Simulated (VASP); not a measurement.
# TePb (Pm-3m) in VASP: notebook, part 2 of 2

VASP 6.6.1. The steps go on from the part before.

**3. Single point, PBEsol-based global hybrid with 25 % exact exchange**

This run uses another cell than the first one, of 30.66 Å³/atom.

Contents of POSCAR:

```
TePb
1.0
    3.9432910918      0.0000000000      0.0000000000
    0.0000000000      3.9432910918      0.0000000000
    0.0000000000      0.0000000000      3.9432910918
Pb Te
1 1
Direct
    0.0000000000      0.0000000000      0.0000000000
    0.5000000000      0.5000000000      0.5000000000
```

Contents of INCAR.step1:

```
ALGO = Normal ; EDIFF = 1E-5
ENCUT = 520 ; GGA = PE
ISIF = 2 ; ISMEAR = -1
LASPH = T ; LCHARG = F
LREAL = F ; LWAVE = T
NBANDS = 17 ; NELM = 100
PREC = Accurate ; SIGMA = 0.05
```

Contents of INCAR.step2:

```
AEXX = 0.25 ; ALGO = Normal
EDIFF = 1E-6 ; ENCUT = 520
GGA = PS ; ISIF = 2
ISMEAR = -1 ; ISTART = 1
LASPH = T ; LCHARG = F
LHFCALC = T ; LREAL = F
LWAVE = F ; NBANDS = 17
NELM = 100 ; PREC = Accurate
PRECFOCK = Normal ; SIGMA = 0.05
```

Contents of KPOINTS:

```
k-points
0
Gamma
  4 4 4
```

Potentials or basis: VASP PAW PBE potentials, release 64 (Pb_d, Te).

Started as:

```console
cat potpaw_PBE.64/Pb_d/POTCAR potpaw_PBE.64/Te/POTCAR > POTCAR
cp INCAR.step1 INCAR
mpirun -np 1 vasp_std > vasp.out
cp INCAR.step2 INCAR
mpirun -np 1 vasp_std > vasp.out
```

OUTCAR:

```text
AEXX = 0.25
   EDIFF = 1E-6
   ENCUT = 520
   GGA = PS
   ISIF = 2
   ISMEAR = -1
   ISTART = 1
   LASPH = T
   LHFCALC = T
   LREAL = F
   NELM = 100
   PREC = Accurate
   PRECFOCK = Normal

 ion  position               nearest neighbor table
   1  0.000  0.000  0.000-   2 3.41   2 3.41   2 3.41   2 3.41   2 3.41   2 3.41   2 3.41   2 3.41

   2  0.500  0.500  0.500-   1 3.41   1 3.41   1 3.41   1 3.41   1 3.41   1 3.41   1 3.41   1 3.41

  LATTYP: Found a simple cubic cell.
 ALAT       =     3.9432910918

  Lattice vectors:

 A1 = (   3.9432910918,   0.0000000000,   0.0000000000)
 A2 = (   0.0000000000,   3.9432910918,   0.0000000000)
 A3 = (   0.0000000000,   0.0000000000,   3.9432910918)

Analysis of symmetry for initial positions (statically):
=====================================================================
 Subroutine PRICEL returns:
 Original cell was already a primitive cell.

 Routine SETGRP: Setting up the symmetry group for a
 simple cubic supercell.

 Subroutine GETGRP returns: Found 48 space group operations
 (whereof 48 operations were pure point group operations)
 out of a pool of 48 trial point group operations.

The static configuration has the point symmetry O_h .

Analysis of symmetry for dynamics (positions and initial velocities):
=====================================================================
 Subroutine PRICEL returns:
 Original cell was already a primitive cell.

 Routine SETGRP: Setting up the symmetry group for a
 simple cubic supercell.

 Subroutine GETGRP returns: Found 48 space group operations
 (whereof 48 operations were pure point group operations)
 out of a pool of 48 trial point group operations.

The dynamic configuration has the point symmetry O_h .

 Subroutine INISYM returns: Found 48 space group operations
 (whereof 48 operations are pure point group operations),
 and found     1 'primitive' translations
[... 103 lines left out ...]
  Thomas-Fermi vector in A             =   2.263603
   LORBIT       =      0    0 simple, 1 ext, 2 COOP (PROOUT), +10 PAW based schemes
   GGA     = PS    functional components
   LHFCALC =     T    Hartree Fock is set to
   PRECFOCK=normal    Normal, Fast or Accurate (Low or Medium for compatibility)
   ENCUT4O =  -1.0   cutoff for four orbital integrals eV
   NKREDX  =     1    reduce k-point grid by
   NKREDY  =     1    reduce k-point grid by
   NKREDZ  =     1    reduce k-point grid by
   AEXX    =    0.2500 exact exchange contribution
   HFSCREEN=    0.0000 screening length (either q_TF or 0.3 A-1)
   HFSCREENC=   0.0000 screening length for correlation (either q_TF or 0.3 A-1)
   ENCUTFOCK=  -1.0 apply spherical cutoff to Coloumb kernel
   IVDW    =     0    specifies the selected vdW correction
   LEPSILON=     F    determine dielectric tensor
   LRPA    =     F    only Hartree local field effects (RPA)
 non-spin polarized calculation
  energy-cutoff  :      520.00
  volume of cell :       61.32
 maximum number of plane-waves:      1671
 NGX is ok and might be reduce to    30

 number of electron      19.9999995 magnetization

 Free energy of the ion-electron system (eV)
  ---------------------------------------------------
  ext. energy  EPLUGINS =         0.00000000
  ---------------------------------------------------
  free energy    TOTEN  =        -9.91019594 eV

  energy without entropy =       -9.91013037  energy(sigma->0) =       -9.91016315

 E-fermi :   6.6961     XC(G=0):  -7.9150

 val. band max:        6.2654360503   @ k =   0.5000   0.2500   0.0000
 cond. band min:       7.0879459842   @ k =   0.5000   0.5000   0.0000
 fundamental gap:      0.8225099339
 Fermi energy:         6.6960716408

 k-point     1 :       0.0000    0.0000    0.0000
  band No.  band energies     occupation
      1     -12.9654      2.00000
      2     -12.9654      2.00000
      3     -12.8707      2.00000
      4     -12.8707      2.00000
      5     -12.8707      2.00000
      6      -7.6053      2.00000
[... 177 lines left out ...]
      4     -12.8293      2.00000
      5     -12.8293      2.00000
      6      -4.4784      2.00000
[... 9 lines left out ...]
     16      22.1382      0.00000
     17      23.4900      0.00000

------------------------ aborting loop because EDIFF is reached ----------------------------------------

  FORCE on cell =-STRESS in cart. coord.  units (eV):
  Direction    XX          YY          ZZ          XY          YZ          ZX
  --------------------------------------------------------------------------------------
  -------------------------------------------------------------------------------------
  Total       -0.1249456     -0.1249456     -0.1249456     -0.0000000     -0.0000000      0.0000000
  in kB       -3.2647889     -3.2647889     -3.2647889     -0.0000000     -0.0000000      0.0000000
  external PRESSURE =      -3.2647889 kB  Pullay stress =       0.0000000 kB

 VOLUME and BASIS-vectors are now :
 -----------------------------------------------------------------------------
  energy-cutoff  :      520.00
  volume of cell :       61.32
      direct lattice vectors                 reciprocal lattice vectors
     3.943291092  0.000000000  0.000000000     0.253595278  0.000000000  0.000000000
     0.000000000  3.943291092  0.000000000     0.000000000  0.253595278  0.000000000
     0.000000000  0.000000000  3.943291092     0.000000000  0.000000000  0.253595278

 POSITION                                       TOTAL-FORCE (eV/Angst)
 -----------------------------------------------------------------------------------
      0.00000      0.00000      0.00000         0.000000      0.000000      0.000000
      1.97165      1.97165      1.97165         0.000000      0.000000      0.000000
 -----------------------------------------------------------------------------------
    total drift:                               -0.000001      0.000001     -0.000000

  FREE ENERGIE OF THE ION-ELECTRON SYSTEM (eV)
  ---------------------------------------------------
  free  energy   TOTEN  =        -9.9101959382 eV

  energy  without entropy=       -9.9101303716  energy(sigma->0) =       -9.91016315
```

OUTCAR.step1:

```text
EDIFF = 1E-5
   ENCUT = 520
   GGA = PE
   ISIF = 2
   ISMEAR = -1
[... 405 lines left out ...]
 -----------------------------------------------------------------------------------
      0.00000      0.00000      0.00000         0.000000      0.000000      0.000000
      1.97165      1.97165      1.97165         0.000000      0.000000      0.000000
 -----------------------------------------------------------------------------------
    total drift:                                0.000000     -0.000000     -0.000000

  FREE ENERGIE OF THE ION-ELECTRON SYSTEM (eV)
  ---------------------------------------------------
  free  energy   TOTEN  =        -6.9253631950 eV

  energy  without entropy=       -6.8994305068  energy(sigma->0) =       -6.91239685
```

OSZICAR.step1:

```text
N       E                     dE             d eps       ncg     rms          rms(c)
DAV:   1     0.145518974044E+03    0.14552E+03   -0.91424E+03   340   0.116E+03
DAV:   2     0.236107837993E+01   -0.14316E+03   -0.13874E+03   348   0.294E+02
DAV:   3    -0.690400447510E+01   -0.92651E+01   -0.89871E+01   457   0.804E+01
DAV:   4    -0.713399178208E+01   -0.22999E+00   -0.22984E+00   439   0.136E+01
DAV:   5    -0.714255762044E+01   -0.85658E-02   -0.85657E-02   459   0.232E+00    0.357E+00
DAV:   6    -0.692592694035E+01    0.21663E+00   -0.43099E-01   477   0.461E+00    0.217E+00
DAV:   7    -0.692704047082E+01   -0.11135E-02   -0.54027E-02   445   0.110E+00    0.114E+00
DAV:   8    -0.694852386861E+01   -0.21483E-01   -0.81449E-02   443   0.203E+00    0.636E-01
DAV:   9    -0.692553329006E+01    0.22991E-01   -0.58625E-02   466   0.161E+00    0.119E-01
DAV:  10    -0.692534549736E+01    0.18779E-03   -0.20696E-03   391   0.296E-01    0.576E-02
DAV:  11    -0.692537174804E+01   -0.26251E-04   -0.19734E-04   458   0.775E-02    0.245E-02
DAV:  12    -0.692536319498E+01    0.85531E-05   -0.23202E-05   330   0.277E-02
   1 F= -.69253632E+01 E0= -.69123969E+01  d E =-.259327E-01
```

Wall time 5.4 min (1 thread of Intel Xeon 6975P-C (Granite Rapids), shared host); peak memory 0.18 GiB.

Results:

```
Free energy            : -9.9102 eV
Pressure               : -0.3 GPa
Band gap on the k mesh : zero (bands 10 and 11 overlap by 1.91 eV)
```

Caveat: the k points lie up to 0.40 Å⁻¹ apart, too coarse for converged energies and pressures of a metal; the PAW data sets were made with another functional, which shifts forces and pressure a little; spin-orbit coupling is left out, which moves the levels of the heavy elements.

**4. Single point, HSE06**

This run uses another cell than the first one, of 31.78 Å³/atom.

Contents of POSCAR:

```
TePb
1.0
    3.9910152007      0.0000000000      0.0000000000
    0.0000000000      3.9910152007      0.0000000000
    0.0000000000      0.0000000000      3.9910152007
Pb Te
1 1
Direct
    0.0000000000      0.0000000000      0.0000000000
    0.5000000000      0.5000000000      0.5000000000
```

Contents of INCAR.step1:

```
  PREC = Accurate
  ENCUT = 520
  EDIFF = 1E-5
  ISMEAR = -1
  SIGMA = 0.05
  LREAL = F
  LASPH = T
  NELM = 80
  ALGO = Normal
  ISIF = 2
  LWAVE = T
  NBANDS = 17
  GGA = PE
```

Contents of INCAR.step2:

```
  PREC = Accurate
  ENCUT = 520
  EDIFF = 1E-7
  ISMEAR = -1
  SIGMA = 0.05
  LREAL = F
  LASPH = T
  NELM = 80
  ALGO = Normal
  ISIF = 2
  LWAVE = F
  LCHARG = T
  GGA = PE
  LHFCALC = T
  HFSCREEN = 0.2079
  PRECFOCK = Normal
  LELF = T
  LVHAR = T
  NBANDS = 17
  ISTART = 1
```

Contents of KPOINTS:

```
regular mesh
0
Gamma
  4 4 4
```

Started as:

```console
cat potpaw_PBE.64/Pb_d/POTCAR potpaw_PBE.64/Te/POTCAR > POTCAR
cp INCAR.step1 INCAR
mpirun -np 1 vasp_std > vasp.out
cp INCAR.step2 INCAR
mpirun -np 1 vasp_std > vasp.out
```

It took 7.2 min on 1 thread of Intel Xeon 6975P-C (Granite Rapids), shared host; peak memory 0.28 GiB.

Results (log left out):

* Free energy: -8.3346 eV
* Pressure: -0.1 GPa
* Band gap on the k mesh: zero (bands 10 and 11 overlap by 1.22 eV)

Levels at points of the mesh, in eV from the Fermi level:
| k point | band 6 | band 7 | band 8 | band 9 | band 10 | band 11 | band 12 | band 13 | band 14 | band 15 |
| --- | --- | --- | --- | --- | --- | --- | --- | --- | --- | --- |
| (0.00, 0.00, 0.00) | -13.62 | -7.40 | -1.99 | -1.99 | -1.99 | 4.30 | 4.30 | 5.88 | 5.88 | 5.88 |
| (0.50, 0.00, 0.00) | -12.05 | -10.19 | -0.96 | -0.38 | -0.38 | 0.32 | 2.57 | 2.57 | 5.77 | 7.27 |
| (0.50, 0.50, 0.00) | -11.19 | -8.81 | -5.13 | -5.13 | 0.10 | 3.93 | 4.21 | 4.21 | 6.45 | 7.36 |
| (0.50, 0.50, 0.50) | -10.74 | -7.96 | -2.97 | -2.97 | -2.97 | -1.12 | -1.12 | -1.12 | 14.64 | 14.64 |

Caveat: the k points lie up to 0.39 Å⁻¹ apart, too coarse for converged energies and pressures of a metal; the PAW data sets were made with another functional, which shifts forces and pressure a little; spin-orbit coupling is left out, which moves the levels of the heavy elements.

**5. The runs side by side**

```csv
level,cell,screening parameter,gap on the mesh (eV),pressure (GPa)
HSE06,"a = 4.002 Å, 2 atoms",0.2079 1/Å,none,-0.5
PBEsol-based global hybrid with 25 % exact exchange,"a = 3.943 Å, 2 atoms",-,none,-0.3
HSE06,"a = 3.991 Å, 2 atoms",0.2079 1/Å,none,-0.1
```

Alike in all rows: task single point; potentials or basis VASP PAW PBE potentials, release 64 (Pb_d, Te); no spin polarisation; k mesh 4 × 4 × 4; cutoff (eV) 520; smearing fermi-dirac 0.05 eV.

Caveats: all runs use coarse meshes; the PAW data sets were made with another functional, which shifts forces and pressure a little; spin-orbit coupling is left out, which moves the levels of the heavy elements.

Total energies depend on the potentials used, so only differences within one code and one set of settings carry meaning.

The gap in the log of VASP goes by the Fermi energy; the results here count the filled bands.